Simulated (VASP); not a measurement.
# BaTePbS (an interface model) in VASP: single point with PBE

Aim: the single point of BaTePbS (an interface model) with PBE.

Everything below comes from runs of VASP 6.6.1. Logs are shortened: lines on timing, memory, paths and dates and some standing lists are left out, and cuts for length are marked.

## 1. The cell of the first run

The cell holds layers of an interface, 16 atoms: a = 4.546 Å, b = 4.546 Å, c = 25.940 Å, α = 90.00°, β = 90.00°, γ = 90.00°.

## 2. Single point, PBE

The input, INCAR:

```
SYSTEM = BaTePbS
PREC     = Accurate       ! precision mode
ENCUT    = 400            ! plane-wave cutoff, eV
EDIFF    = 1E-6           ! SCF threshold, eV
ISMEAR   = 0              ! smearing method
SIGMA    = 0.03           ! smearing width, eV
LREAL    = .False.        ! projectors in reciprocal space
LASPH    = .True.         ! aspherical terms in the spheres
NELM     = 120            ! most SCF steps
ALGO     = Normal         ! electronic algorithm
ISIF     = 2              ! what is computed and relaxed
LWAVE    = .False.        ! write WAVECAR
LCHARG   = .False.        ! write CHGCAR
GGA      = PE             ! functional
NBANDS   = 86             ! bands
GGA_COMPAT= .False.
```

The input, KPOINTS:

```
Automatic mesh
0
Gamma
  6 6 1
  0 0 0
```

The input, POSCAR:

```
BaTePbS
1.0
    4.5462682383      0.0000000000      0.0000000000
    0.0000000000      4.5462682383      0.0000000000
    0.0000000000      0.0000000000     25.9395558930
Pb Te Ba S
4 4 4 4
Direct
    0.0000000000      0.0000000000     -0.0045120442
    0.5000000000      0.5000000000      0.1312900619
    0.0000000000      0.0000000000      0.2499988350
    0.5000000000      0.5000000000      0.3858009412
    0.5000000000      0.5000000000      0.0055027701
    0.0000000000      0.0000000000      0.1244455587
    0.5000000000      0.5000000000      0.2568433383
    0.0000000000      0.0000000000      0.3757861268
    0.0000000000      0.0000000000      0.5069086356
    0.5000000000      0.5000000000      0.6289885728
    0.0000000000      0.0000000000      0.7523003241
    0.5000000000      0.5000000000      0.8743802613
    0.5000000000      0.5000000000      0.5061296007
    0.0000000000      0.0000000000      0.6294853346
    0.5000000000      0.5000000000      0.7518035624
    0.0000000000      0.0000000000      0.8751592962
```

Potentials or basis: VASP PAW PBE potentials, release 64 (Pb_d, Te, Ba_sv, S).

On the command line:

```
$ cat potpaw_PBE.64/Pb_d/POTCAR potpaw_PBE.64/Te/POTCAR potpaw_PBE.64/Ba_sv/POTCAR potpaw_PBE.64/S/POTCAR > POTCAR
$ mpirun -np 1 vasp_std > vasp.out
```

OUTCAR:

```text
SYSTEM = BaTePbS
   PREC = Accurate
   ENCUT = 400
   EDIFF = 1E-6
   ISMEAR = 0
   LREAL = .False.
   LASPH = .True.
   NELM = 120
   ISIF = 2
   GGA = PE

 ion  position               nearest neighbor table
   1  0.000  0.000  0.995-  16 3.12   5 3.23   5 3.23   5 3.23   5 3.23   6 3.35
   2  0.500  0.500  0.131-   6 3.22   6 3.22   6 3.22   6 3.22   7 3.26   5 3.26
   3  0.000  0.000  0.250-   7 3.22   7 3.22   7 3.22   7 3.22   6 3.26   8 3.26
   4  0.500  0.500  0.386-  13 3.12   8 3.23   8 3.23   8 3.23   8 3.23   7 3.35
   5  0.500  0.500  0.006-   1 3.23   1 3.23   1 3.23   1 3.23   2 3.26  12 3.40
   6  0.000  0.000  0.124-   2 3.22   2 3.22   2 3.22   2 3.22   3 3.26   1 3.35
   7  0.500  0.500  0.257-   3 3.22   3 3.22   3 3.22   3 3.22   2 3.26   4 3.35
   8  0.000  0.000  0.376-   4 3.23   4 3.23   4 3.23   4 3.23   3 3.26   9 3.40
   9  0.000  0.000  0.507-  14 3.18  13 3.21  13 3.21  13 3.21  13 3.21   8 3.40  10 4.51  10 4.51
                            10 4.51  10 4.51
  10  0.500  0.500  0.629-  15 3.19  13 3.19  14 3.21  14 3.21  14 3.21  14 3.21   9 4.51   9 4.51
                             9 4.51   9 4.51  11 4.53  11 4.53  11 4.53  11 4.53
  11  0.000  0.000  0.752-  14 3.19  16 3.19  15 3.21  15 3.21  15 3.21  15 3.21  12 4.51  12 4.51
                            12 4.51  12 4.51  10 4.53  10 4.53  10 4.53  10 4.53
  12  0.500  0.500  0.874-  15 3.18  16 3.21  16 3.21  16 3.21  16 3.21   5 3.40  11 4.51  11 4.51
                            11 4.51  11 4.51
  13  0.500  0.500  0.506-   4 3.12  10 3.19   9 3.21   9 3.21   9 3.21   9 3.21
  14  0.000  0.000  0.629-   9 3.18  11 3.19  10 3.21  10 3.21  10 3.21  10 3.21
  15  0.500  0.500  0.752-  12 3.18  10 3.19  11 3.21  11 3.21  11 3.21  11 3.21
  16  0.000  0.000  0.875-   1 3.12  11 3.19  12 3.21  12 3.21  12 3.21  12 3.21

  LATTYP: Found a simple tetragonal cell.
 ALAT       =     4.5462682383
 C/A-ratio  =     5.7056809087

  Lattice vectors:

 A1 = (   4.5462682383,   0.0000000000,   0.0000000000)
 A2 = (   0.0000000000,   4.5462682383,   0.0000000000)
 A3 = (   0.0000000000,   0.0000000000,  25.9395558930)

Analysis of symmetry for initial positions (statically):
=====================================================================
 Subroutine PRICEL returns:
 Original cell was already a primitive cell.

 Routine SETGRP: Setting up the symmetry group for a
 simple tetragonal supercell.

 Subroutine GETGRP returns: Found 16 space group operations
 (whereof  8 operations were pure point group operations)
 out of a pool of 16 trial point group operations.

The static configuration has the point symmetry C_4v.
 The point group associated with its full space group is D_4h.

Analysis of symmetry for dynamics (positions and initial velocities):
=====================================================================
 Subroutine PRICEL returns:
 Original cell was already a primitive cell.

 Routine SETGRP: Setting up the symmetry group for a
 simple tetragonal supercell.

 Subroutine GETGRP returns: Found 16 space group operations
 (whereof  8 operations were pure point group operations)
 out of a pool of 16 trial point group operations.

The dynamic configuration has the point symmetry C_4v.
 The point group associated with its full space group is D_4h.

 Subroutine INISYM returns: Found 16 space group operations
 (whereof  8 operations are pure point group operations),
 and found     1 'primitive' translations

----------------------------------------------------------------------------------------

                                     Primitive cell

  volume of cell :     536.1331

  direct lattice vectors                    reciprocal lattice vectors
     4.546268238  0.000000000  0.000000000     0.219960624  0.000000000  0.000000000
     0.000000000  4.546268238  0.000000000     0.000000000  0.219960624  0.000000000
     0.000000000  0.000000000 25.939555893     0.000000000  0.000000000  0.038551161

  length of vectors
     4.546268238  4.546268238 25.939555893     0.219960624  0.219960624  0.038551161

  position of ions in fractional coordinates (direct lattice)
     0.000000000  0.000000000  0.995487956
     0.500000000  0.500000000  0.131290062
     0.000000000  0.000000000  0.249998835
     0.500000000  0.500000000  0.385800941
     0.500000000  0.500000000  0.005502770
     0.000000000  0.000000000  0.124445559
[... 8 lines left out ...]
     0.500000000  0.500000000  0.751803562
     0.000000000  0.000000000  0.875159296

  ion indices of the primitive-cell ions
   primitive index   ion index
                 1           1
                 2           2
                 3           3
                 4           4
                 5           5
                 6           6
[... 8 lines left out ...]
                15          15
                16          16

----------------------------------------------------------------------------------------

 KPOINTS: Automatic mesh

Automatic generation of k-mesh.
 Grid dimensions read from file:
 generate k-points for:    6    6    1

 Generating k-lattice:

  Cartesian coordinates                     Fractional coordinates (reciprocal lattice)
     0.036660104  0.000000000  0.000000000     0.166666667  0.000000000  0.000000000
     0.000000000  0.036660104  0.000000000     0.000000000  0.166666667  0.000000000
     0.000000000  0.000000000  0.038551161     0.000000000  0.000000000  1.000000000

  Length of vectors
     0.036660104  0.036660104  0.038551161

  Shift w.r.t. Gamma in fractional coordinates (k-lattice)
     0.000000000  0.000000000  0.000000000

 Subroutine IBZKPT returns following result:
 ===========================================

 Found     10 irreducible k-points:

 Following reciprocal coordinates:
            Coordinates               Weight
  0.000000  0.000000  0.000000      1.000000
  0.166667  0.000000  0.000000      4.000000
  0.333333  0.000000  0.000000      4.000000
  0.500000  0.000000  0.000000      2.000000
  0.166667  0.166667  0.000000      4.000000
  0.333333  0.166667  0.000000      8.000000
  0.500000  0.166667  0.000000      4.000000
  0.333333  0.333333  0.000000      4.000000
  0.500000  0.333333  0.000000      4.000000
  0.500000  0.500000  0.000000      1.000000
   k-points           NKPTS =     10   k-points in BZ     NKDIM =     10   number of bands    NBANDS=     86
   number of dos      NEDOS =    301   number of ions     NIONS =     16
   total plane-waves  NPLWV = 162000
   dimension x,y,z NGX =    30 NGY =   30 NGZ =  180
   dimension x,y,z NGXF=    60 NGYF=   60 NGZF=  360
   ions per type =               4   4   4   4
   NGX,Y,Z   is equivalent  to a cutoff of  10.97, 10.97, 11.54 a.u.
   NGXF,Y,Z  is equivalent  to a cutoff of  21.94, 21.94, 23.07 a.u.
 SYSTEM =  BaTePbS
   PREC   = accura    normal or accurate (medium, high low for compatibility)
   ISTART =      0    job   : 0-new  1-cont  2-samecut
   ICHARG =      2    charge: 1-file 2-atom 10-const
   ISPIN  =      1    spin polarized calculation?
   LNONCOLLINEAR =      F non collinear calculations
   LSORBIT =      F    spin-orbit coupling
   LASPH  =      T    aspherical Exc in radial PAW
   ENCUT  =  400.0 eV  29.40 Ry    5.42 a.u.   7.41  7.41 42.30*2*pi/ulx,y,z
   NELM   =    120;   NELMIN=  2; NELMDL= -5     # of ELM steps
   EDIFF  = 0.1E-05   stopping-criterion for ELM
   LREAL  =      F    real-space projection
   EDIFFG = 0.1E-04   stopping-criterion for IOM
   NSW    =      0    number of steps for IOM
   IBRION =     -1    ionic relax: 0-MD 1-quasi-New 2-CG
   NFREE  =      0    steps in history (QN), initial steepest desc. (CG)
   ISIF   =      2    stress and relaxation
   ISYM   =      2    0-nonsym 1-usesym 2-fastsym
   POTIM  = 0.5000    time-step for ionic-motion
   TEBEG  =    0.0;   TEEND  =   0.0 temperature during run
   PSTRESS=    0.0 pullay stress
   NELECT =     144.0000    total number of electrons
   NUPDOWN=      -1.0000    fix difference up-down
   EMIN   =  10.00;   EMAX   =-10.00  energy-range for DOS
   EFERMI =   0.00;   METHOD = LEGACY
   ISMEAR =     0;   SIGMA  =   0.03  broadening in eV -4-tet -1-fermi 0-gaus
   EFERMI_NEDOS =   21; number of points for ismear=-14 and -15
   IALGO  =     38    algorithm
   IMIX   =      4    mixing-type and parameters
     AMIX     =   0.40;   BMIX     =  1.00
     AMIX_MAG =   1.60;   BMIX_MAG =  1.00
  volume/ion in A,a.u.               =      33.51       226.13
  Fermi-wavevector in a.u.,A,eV,Ry     =   1.056261  1.996045 15.179861  1.115688
  Thomas-Fermi vector in A             =   2.191491
   LORBIT       =      0    0 simple, 1 ext, 2 COOP (PROOUT), +10 PAW based schemes
   GGA     = PE    functional components
   LHFCALC =     F    Hartree Fock is set to
   AEXX    =    0.0000 exact exchange contribution
   IVDW    =     0    specifies the selected vdW correction
   LEPSILON=     F    determine dielectric tensor
   LRPA    =     F    only Hartree local field effects (RPA)
 non-spin polarized calculation
 Gauss-broadening in eV      SIGMA  =   0.03
  energy-cutoff  :      400.00
  volume of cell :      536.13
 maximum number of plane-waves:      9837
 NGX is ok and might be reduce to    30
   NGX = 15   NGY = 15   NGZ = 85

 number of electron     144.0000060 magnetization

 Free energy of the ion-electron system (eV)
  ---------------------------------------------------
  ext. energy  EPLUGINS =         0.00000000
  ---------------------------------------------------
  free energy    TOTEN  =       -70.48035585 eV

  energy without entropy =      -70.48035585  energy(sigma->0) =      -70.48035585

 E-fermi :   4.2085     XC(G=0):  -8.9250

 val. band max:        3.9770241546   @ k =   0.3333   0.0000   0.0000
 cond. band min:       5.0189204289   @ k =   0.0000   0.0000   0.0000
 fundamental gap:      1.0418962743
 Fermi energy:         4.2084731471

 k-point     1 :       0.0000    0.0000    0.0000
  band No.  band energies     occupation
      1     -23.3402      2.00000
      2     -23.3157      2.00000
      3     -23.2800      2.00000
      4     -23.2772      2.00000
      5     -12.6841      2.00000
      6     -12.6837      2.00000
[... 76 lines left out ...]
     83       7.6240      0.00000
     84       7.6985      0.00000

 k-point     2 :       0.1667    0.0000    0.0000
  band No.  band energies     occupation
      1     -23.3341      2.00000
      2     -23.3123      2.00000
      3     -23.2773      2.00000
      4     -23.2754      2.00000
      5     -12.6803      2.00000
      6     -12.6800      2.00000
[... 685 lines left out ...]
     83       8.4140      0.00000
     84       8.4141      0.00000

 k-point    10 :       0.5000    0.5000    0.0000
  band No.  band energies     occupation
      1     -23.2965      2.00000
      2     -23.2965      2.00000
      3     -23.2576      2.00000
      4     -23.2576      2.00000
      5     -12.6999      2.00000
      6     -12.6999      2.00000
[... 76 lines left out ...]
     83       8.2243      0.00000
     84       8.2243      0.00000
 [bands above 84 left out]

------------------------ aborting loop because EDIFF is reached ----------------------------------------

  FORCE on cell =-STRESS in cart. coord.  units (eV):
  Direction    XX          YY          ZZ          XY          YZ          ZX
  --------------------------------------------------------------------------------------
  -------------------------------------------------------------------------------------
  Total        5.0740174      5.0740174      3.6178630      0.0000000      0.0000000      0.0000000
  in kB       15.1631658     15.1631658     10.8116020      0.0000000      0.0000000      0.0000000
  external PRESSURE =      13.7126446 kB  Pullay stress =       0.0000000 kB

 VOLUME and BASIS-vectors are now :
 -----------------------------------------------------------------------------
  energy-cutoff  :      400.00
  volume of cell :      536.13
      direct lattice vectors                 reciprocal lattice vectors
     4.546268238  0.000000000  0.000000000     0.219960624  0.000000000  0.000000000
     0.000000000  4.546268238  0.000000000     0.000000000  0.219960624  0.000000000
     0.000000000  0.000000000 25.939555893     0.000000000  0.000000000  0.038551161

 POSITION                                       TOTAL-FORCE (eV/Angst)
 -----------------------------------------------------------------------------------
      0.00000      0.00000     25.82252         0.000000     -0.000000     -0.013263
      2.27313      2.27313      3.40561         0.000000      0.000000      0.006594
      0.00000      0.00000      6.48486         0.000000     -0.000000     -0.006594
      2.27313      2.27313     10.00751        -0.000000      0.000000      0.013263
      2.27313      2.27313      0.14274         0.000000      0.000000      0.045814
      0.00000      0.00000      3.22806         0.000000      0.000000      0.002865
[... 8 lines left out ...]
      2.27313      2.27313     19.50145         0.000000     -0.000000     -0.007710
      0.00000      0.00000     22.70124        -0.000000     -0.000000      0.046178
 -----------------------------------------------------------------------------------
    total drift:                                0.000000      0.000000      0.000115

  FREE ENERGIE OF THE ION-ELECTRON SYSTEM (eV)
  ---------------------------------------------------
  free  energy   TOTEN  =       -70.4803558525 eV

  energy  without entropy=      -70.4803558525  energy(sigma->0) =      -70.48035585
```

It took 7.8 min on 1 thread of Intel Xeon (Emerald Rapids), shared host; peak memory 0.54 GiB.

Results:

- Free energy: -70.4804 eV
- Pressure: 1.4 GPa
- Largest force: 0.046 eV/Å
- Band gap on the k mesh: 1.04 eV (least direct gap 1.24 eV)

Forces on the atoms (eV/Å):
```
Pb   0.000  0.000 -0.013
Pb   0.000  0.000  0.007
Pb   0.000  0.000 -0.007
Pb   0.000  0.000  0.013
Te   0.000  0.000  0.046
Te   0.000  0.000  0.003
Te   0.000  0.000 -0.003
Te   0.000  0.000 -0.046
Ba   0.000  0.000 -0.006
Ba   0.000  0.000  0.007
Ba   0.000  0.000 -0.007
Ba   0.000  0.000  0.006
S    0.000  0.000 -0.046
S    0.000  0.000  0.008
S    0.000  0.000 -0.008
S    0.000  0.000  0.046
```

Stress tensor (GPa, compression positive):
```
1.52 0.00 0.00
0.00 1.52 0.00
0.00 0.00 1.08
```

Caveat: spin-orbit coupling is left out, which moves the levels of the heavy elements.
